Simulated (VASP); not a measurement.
# InSbH2 in VASP: further runs, part 2 of 2

VASP 6.6.1.

### 4 Single point, PBE+D3(BJ)

INCAR

```
SYSTEM = InSbH2
PREC = Accurate
ENCUT = 400
EDIFF = 1E-6
ISMEAR = 0
SIGMA = 0.05
LREAL = .False.
LASPH = .True.
NELM = 120
ALGO = Normal
ISIF = 2
LWAVE = .False.
LCHARG = .True.
LDIPOL = .True.
IDIPOL = 3
DIPOL = 0.5 0.5 0.324
GGA = PE
IVDW = 12
LELF = .True.
LVHAR = .True.
LVACPOTAV = .True.
NBANDS = 18
GGA_COMPAT = .False.
NELMDL = -8
```

KPOINTS

```
regular mesh
0
Gamma
  6 6 1
  0 0 0
```

POSCAR

```
InSbH2
1.0
    4.6453219063      0.0000000000      0.0000000000
   -2.3226609532      4.0229667796      0.0000000000
    0.0000000000      0.0000000000     18.7745581424
In Sb H
1 1 2
Direct
    0.3333333333      0.6666666667      0.2543100139
    0.6666666667      0.3333333333      0.2130542817
    0.0932147891      0.5466075972      0.4141007252
   -0.0932147891      0.4533924028      0.4141007252
```

Potentials or basis: VASP PAW PBE potentials, release 64 (In_d, Sb, H).

On the command line:

```bash
cat potpaw_PBE.64/In_d/POTCAR potpaw_PBE.64/Sb/POTCAR potpaw_PBE.64/H/POTCAR > POTCAR
mpirun -np 1 vasp_std > vasp.out
```

OUTCAR:

```text
SYSTEM = InSbH2
   PREC = Accurate
   ENCUT = 400
   EDIFF = 1E-6
   ISMEAR = 0
   LREAL = .False.
   LASPH = .True.
   NELM = 120
   ISIF = 2
   GGA = PE
   IVDW = 12
   NELMDL = -8
 IVDW          = 12

 ion  position               nearest neighbor table
   1  0.333  0.667  0.254-   2 2.79   2 2.79   2 2.79
   2  0.667  0.333  0.213-   1 2.79   1 2.79   1 2.79
   3  0.093  0.547  0.414-   4 0.75
   4  0.907  0.453  0.414-   3 0.75

  LATTYP: Found a hexagonal cell.
 ALAT       =     4.6453219063
 C/A-ratio  =     4.0416054089

[... 464 lines left out ...]
  --------------------------------------------------------------------------------------
  -------------------------------------------------------------------------------------
  Total      -0.15017    -0.18730     0.17922     0.03215     0.04541     0.07866
  in kB      -0.68576    -0.85528     0.81838     0.14681     0.20738     0.35919
  external pressure =       -0.24 kB  Pullay stress =        0.00 kB

 VOLUME and BASIS-vectors are now :
 -----------------------------------------------------------------------------
  energy-cutoff  :      400.00
  volume of cell :      350.86
      direct lattice vectors                 reciprocal lattice vectors
     4.645321906  0.000000000  0.000000000     0.215270334  0.124286385  0.000000000
    -2.322660953  4.022966780  0.000000000     0.000000000  0.248572771  0.000000000
     0.000000000  0.000000000 18.774558142     0.000000000  0.000000000  0.053263570

 POSITION                                       TOTAL-FORCE (eV/Angst)
 -----------------------------------------------------------------------------------
     -0.00000      2.68198      4.77456         0.020996      0.012122     -0.041952
      2.32266      1.34099      4.00000        -0.037743     -0.021791     -0.050801
     -0.83657      2.19898      7.77456         0.049135      0.028368      0.087779
      3.15923      1.82398      7.77456        -0.032388     -0.018699      0.004974
 -----------------------------------------------------------------------------------
    total drift:                               -0.000351     -0.000205     -0.000325

  FREE ENERGIE OF THE ION-ELECTRON SYSTEM (eV)
  ---------------------------------------------------
  free  energy   TOTEN  =       -13.2441078767 eV

  energy  without entropy=      -13.2441078767  energy(sigma->0) =      -13.24410788

 vacuum level on the upper side and lower side of the slab         1.549         2.416
```

OSZICAR:

```text
N       E                     dE             d eps       ncg     rms          rms(c)
DAV:   1     0.975168899804E+02    0.97517E+02   -0.64582E+03   524   0.641E+02
DAV:   2    -0.563568354896E+01   -0.10315E+03   -0.10135E+03   540   0.191E+02
DAV:   3    -0.135448032281E+02   -0.79091E+01   -0.78909E+01   578   0.631E+01
[... 17 lines left out ...]
DAV:  21    -0.129093750741E+02   -0.25281E-04   -0.12946E-06   536   0.410E-03    0.147E-03
DAV:  22    -0.129093928348E+02   -0.17761E-04   -0.80253E-07   426   0.431E-03    0.101E-03
DAV:  23    -0.129093975168E+02   -0.46820E-05   -0.13771E-07   464   0.159E-03    0.476E-04
DAV:  24    -0.129093995672E+02   -0.20505E-05   -0.12778E-07   418   0.109E-03    0.249E-04
DAV:  25    -0.129093995885E+02   -0.21244E-07   -0.38325E-09   426   0.321E-04
   1 F= -.13244108E+02 E0= -.13244108E+02  d E =-.218536E-11
```

stdout:

```text
POSCAR found type information on POSCAR InSbH
 POSCAR found :  3 types and       4 ions
 scaLAPACK will be used
 LDA part: xc-table for (Slater+PW92), standard interpolation
 POSCAR, INCAR and KPOINTS ok, starting setup
 FFT: planning ... GRIDC
 FFT: planning ... GRID_SOFT
 FFT: planning ... GRID
 WAVECAR not read
 entering main loop
 -----------------------------------------------------------------------------
|                                                                             |
|           W    W    AA    RRRRR   N    N  II  N    N   GGGG   !!!           |
|           W    W   A  A   R    R  NN   N  II  NN   N  G    G  !!!           |
|           W    W  A    A  R    R  N N  N  II  N N  N  G       !!!           |
|           W WW W  AAAAAA  RRRRR   N  N N  II  N  N N  G  GGG   !            |
|           WW  WW  A    A  R   R   N   NN  II  N   NN  G    G                |
|           W    W  A    A  R    R  N    N  II  N    N   GGGG   !!!           |
|                                                                             |
|     Did not find any points to average over, which means that no vacuum     |
|     field-free region was found. Please increase the size of  your cell     |
|     in the dimension of the dipole correction to obtain accurate            |
|     workfunction values.                                                    |
|                                                                             |
 -----------------------------------------------------------------------------
```

Wall time 3.3 min (1 thread of Intel Xeon 8259CL, shared host); peak memory 0.35 GiB.

Results:

- Free energy: -13.2441 eV
- Largest force: 0.105 eV/Å
- Band gap on the k mesh: 0.73 eV
- Dispersion energy per atom: -0.084 eV

Forces in eV/Å, atoms in the order of the input:
```
In   0.021  0.012 -0.042
Sb  -0.038 -0.022 -0.051
H    0.049  0.028  0.088
H   -0.032 -0.019  0.005
```

Levels at points of the mesh, in eV from the valence-band top:
```tsv
k point	band 6	band 7	band 8	band 9	band 10	band 11	band 12	band 13	band 14	band 15
(0.00, 0.00, 0.00)	-9.31	-6.30	-2.23	0.00	0.00	0.73	3.25	3.97	4.10	4.14
(0.50, 0.00, 0.00)	-8.20	-6.21	-4.95	-1.16	-0.57	1.28	2.30	3.86	5.99	6.22
(0.00, 0.50, 0.00)	-8.21	-6.21	-4.97	-1.16	-0.49	1.23	2.28	4.48	5.65	6.02
```

Caveat: spin-orbit coupling is left out, which moves the levels of the heavy elements.

### 5 Single point, PBE+D3(BJ)

INCAR

```
SYSTEM = InSbH2
ALGO = Normal
DIPOL = 0.5 0.5 0.282
EDIFF = 1E-6
ENCUT = 400
GGA = PE
GGA_COMPAT = .False.
IDIPOL = 3
ISIF = 2
ISMEAR = 0
IVDW = 12
LASPH = .True.
LCHARG = .True.
LDIPOL = .True.
LELF = .True.
LREAL = .False.
LVACPOTAV = .True.
LVHAR = .True.
LWAVE = .False.
NBANDS = 18
NELM = 120
NELMDL = -8
PREC = Accurate
SIGMA = 0.05
```

KPOINTS

```
k-points
0
Gamma
  6 6 1
  0 0 0
```

Edit POSCAR of step 4 so:

```diff
@@ -10,3 +10,3 @@
     0.6666666667      0.3333333333      0.2130542817
-    0.0932147891      0.5466075972      0.4141007252
-   -0.0932147891      0.4533924028      0.4141007252
+    0.1467822213      0.5733914298      0.3294116482
+   -0.1467822213      0.4266085702      0.3294116482
```

Potentials or basis: VASP PAW PBE potentials, release 64 (In_d, Sb, H).

On the command line:

```bash
cat potpaw_PBE.64/In_d/POTCAR potpaw_PBE.64/Sb/POTCAR potpaw_PBE.64/H/POTCAR > POTCAR
mpirun -np 1 vasp_std > vasp.out
```

OUTCAR:

```text
SYSTEM = InSbH2
   EDIFF = 1E-6
   ENCUT = 400
   GGA = PE
   ISIF = 2
   ISMEAR = 0
   IVDW = 12
   LASPH = .True.
   LREAL = .False.
   NELM = 120
   NELMDL = -8
   PREC = Accurate
 IVDW          = 12

 ion  position               nearest neighbor table
   1  0.333  0.667  0.254-   3 1.60   4 2.39   2 2.79   2 2.79   2 2.79
   2  0.667  0.333  0.213-   4 2.31   1 2.79   1 2.79   1 2.79
   3  0.147  0.573  0.329-   1 1.60
   4  0.853  0.427  0.329-   2 2.31   1 2.39

  LATTYP: Found a hexagonal cell.
 ALAT       =     4.6453219063
 C/A-ratio  =     4.0416054089

  Lattice vectors:

 A1 = (   4.6453219063,   0.0000000000,   0.0000000000)
 A2 = (  -2.3226609532,   4.0229667796,   0.0000000000)
 A3 = (   0.0000000000,   0.0000000000,  18.7745581424)

Analysis of symmetry for initial positions (statically):
=====================================================================
 Subroutine PRICEL returns:
 Original cell was already a primitive cell.

 Routine SETGRP: Setting up the symmetry group for a
 hexagonal supercell.

 Subroutine GETGRP returns: Found  2 space group operations
 (whereof  2 operations were pure point group operations)
 out of a pool of 24 trial point group operations.

The static configuration has the point symmetry C_1h.

Analysis of symmetry for dynamics (positions and initial velocities):
=====================================================================
 Subroutine PRICEL returns:
 Original cell was already a primitive cell.

 Routine SETGRP: Setting up the symmetry group for a
 hexagonal supercell.

 Subroutine GETGRP returns: Found  2 space group operations
 (whereof  2 operations were pure point group operations)
 out of a pool of 24 trial point group operations.

The dynamic configuration has the point symmetry C_1h.

 Subroutine INISYM returns: Found  2 space group operations
 (whereof  2 operations are pure point group operations),
 and found     1 'primitive' translations

----------------------------------------------------------------------------------------

                                     Primitive cell

[... 109 lines left out ...]
   AEXX    =    0.0000 exact exchange contribution
   IVDW    =    12    specifies the selected vdW correction
   LEPSILON=     F    determine dielectric tensor
   LRPA    =     F    only Hartree local field effects (RPA)
 non-spin polarized calculation
 Gauss-broadening in eV      SIGMA  =   0.05
  energy-cutoff  :      400.00
  volume of cell :      350.86
 maximum number of plane-waves:      6407
   NGX = 15   NGY = 15   NGZ = 61

 dipolmoment           0.000000      0.000000      0.002308 electrons x Angstroem

 number of electron      20.0000006 magnetization

 dipolmoment           0.000000      0.000000     -0.015535 electrons x Angstroem

 Free energy of the ion-electron system (eV)
  ---------------------------------------------------
  ext. energy  EPLUGINS =         0.00000000
  ---------------------------------------------------
  free energy    TOTEN  =       -10.68132401 eV

  energy without entropy =      -10.68132047  energy(sigma->0) =      -10.68132224

 E-fermi :  -2.4773     XC(G=0):  -2.5473

 val. band max:       -2.6136761508   @ k =   0.0000   0.1667   0.0000
 cond. band min:      -2.3534518117   @ k =   0.0000   0.0000   0.0000
 fundamental gap:      0.2602243391
 Fermi energy:        -2.4773151389

 k-point     1 :       0.0000    0.0000    0.0000
  band No.  band energies     occupation
      1     -17.4468      2.00000
      2     -17.1882      2.00000
      3     -17.1822      2.00000
      4     -17.1044      2.00000
      5     -17.0384      2.00000
      6     -12.7943      2.00000
[... 250 lines left out ...]
      5     -17.0444      2.00000
      6     -11.4288      2.00000
[... 10 lines left out ...]
     17       4.3395      0.00000
     18       4.4419      0.00000

------------------------ aborting loop because EDIFF is reached ----------------------------------------

 Edisp (eV)   -0.40304

 E8    (eV) :    -0.1850

  FORCE on cell =-STRESS in cart. coord.  units (eV):
  Direction    XX          YY          ZZ          XY          YZ          ZX
  --------------------------------------------------------------------------------------
  -------------------------------------------------------------------------------------
  Total       2.30072     1.07428     3.00095     1.06213    -0.29643    -0.51343
  in kB      10.50612     4.90564    13.70370     4.85016    -1.35361    -2.34454
  external pressure =        9.71 kB  Pullay stress =        0.00 kB

 VOLUME and BASIS-vectors are now :
 -----------------------------------------------------------------------------
  energy-cutoff  :      400.00
  volume of cell :      350.86
      direct lattice vectors                 reciprocal lattice vectors
     4.645321906  0.000000000  0.000000000     0.215270334  0.124286385  0.000000000
    -2.322660953  4.022966780  0.000000000     0.000000000  0.248572771  0.000000000
     0.000000000  0.000000000 18.774558142     0.000000000  0.000000000  0.053263570

 POSITION                                       TOTAL-FORCE (eV/Angst)
 -----------------------------------------------------------------------------------
     -0.00000      2.68198      4.77456         1.820948      1.051325     -2.230233
      2.32266      1.34099      4.00000        -0.940861     -0.543207      0.012156
     -0.64994      2.30673      6.18456        -1.300273     -0.750713      3.503847
      2.97260      1.71623      6.18456         0.420187      0.242595     -1.285770
 -----------------------------------------------------------------------------------
    total drift:                               -0.000047     -0.000095     -0.000471

  FREE ENERGIE OF THE ION-ELECTRON SYSTEM (eV)
  ---------------------------------------------------
  free  energy   TOTEN  =       -11.0843604022 eV

  energy  without entropy=      -11.0843568633  energy(sigma->0) =      -11.08435863

 vacuum level on the upper side and lower side of the slab         1.884         2.035
```

OSZICAR:

```text
N       E                     dE             d eps       ncg     rms          rms(c)
DAV:   1     0.998504256755E+02    0.99850E+02   -0.65335E+03   540   0.641E+02
DAV:   2    -0.288547937867E+01   -0.10274E+03   -0.10011E+03   542   0.190E+02
DAV:   3    -0.110011482412E+02   -0.81157E+01   -0.80897E+01   624   0.645E+01
[... 20 lines left out ...]
DAV:  24    -0.106813079919E+02   -0.15075E-04   -0.97962E-07   426   0.443E-03    0.227E-03
DAV:  25    -0.106813179277E+02   -0.99358E-05   -0.60006E-07   386   0.475E-03    0.455E-03
DAV:  26    -0.106813219638E+02   -0.40361E-05   -0.19514E-07   398   0.183E-03    0.178E-03
DAV:  27    -0.106813236270E+02   -0.16633E-05   -0.87995E-08   434   0.902E-04    0.291E-04
DAV:  28    -0.106813240086E+02   -0.38155E-06   -0.17761E-08   428   0.626E-04
   1 F= -.11084360E+02 E0= -.11084359E+02  d E =-.353888E-05
```

Wall time 3.6 min (1 thread of Intel Xeon 8259CL, shared host); peak memory 0.35 GiB.

What came out:

| Property | Result |
| --- | --- |
| Free energy | -11.0844 eV |
| Largest force | 3.812 eV/Å |
| Band gap on the k mesh | 0.26 eV (least direct gap 0.57 eV) |
| Dispersion energy per atom | -0.101 eV |

Forces on the atoms (eV/Å):
```
In   1.821  1.051 -2.230
Sb  -0.941 -0.543  0.012
H   -1.300 -0.751  3.504
H    0.420  0.243 -1.286
```

Levels at points of the mesh, in eV from the valence-band top:
| k point | band 7 | band 8 | band 9 | band 10 | band 11 | band 12 | band 13 | band 14 |
| --- | --- | --- | --- | --- | --- | --- | --- | --- |
| (0.00, 0.00, 0.00) | -6.17 | -1.26 | -0.59 | -0.42 | 0.26 | 2.71 | 3.33 | 3.52 |
| (0.50, 0.00, 0.00) | -7.35 | -3.52 | -1.74 | -1.62 | 1.61 | 2.13 | 4.86 | 5.63 |
| (0.00, 0.50, 0.00) | -6.65 | -4.36 | -1.52 | -0.68 | 0.78 | 2.24 | 4.42 | 5.26 |

Caveat: spin-orbit coupling is left out, which moves the levels of the heavy elements.

### 6 Summary

| cell | gap on the mesh (eV) | largest force (eV/Å) |
| --- | --- | --- |
| as given, atomic positions A | 0.16 | 3.19 |
| as given, atomic positions B | 0.60 | 0.78 |
| as given, atomic positions C | 0.73 | 0.10 |
| as given, atomic positions D | 0.26 | 3.81 |

Alike in all rows: task single point; level PBE+D3(BJ); potentials or basis VASP PAW PBE potentials, release 64 (In_d, Sb, H); no spin polarisation; k mesh 6 × 6 × 1; cutoff (eV) 400; smearing gaussian 0.05 eV.

Caveats: spin-orbit coupling is left out, which moves the levels of the heavy elements.

Total energies depend on the potentials used, so only differences within one code and one set of settings carry meaning.
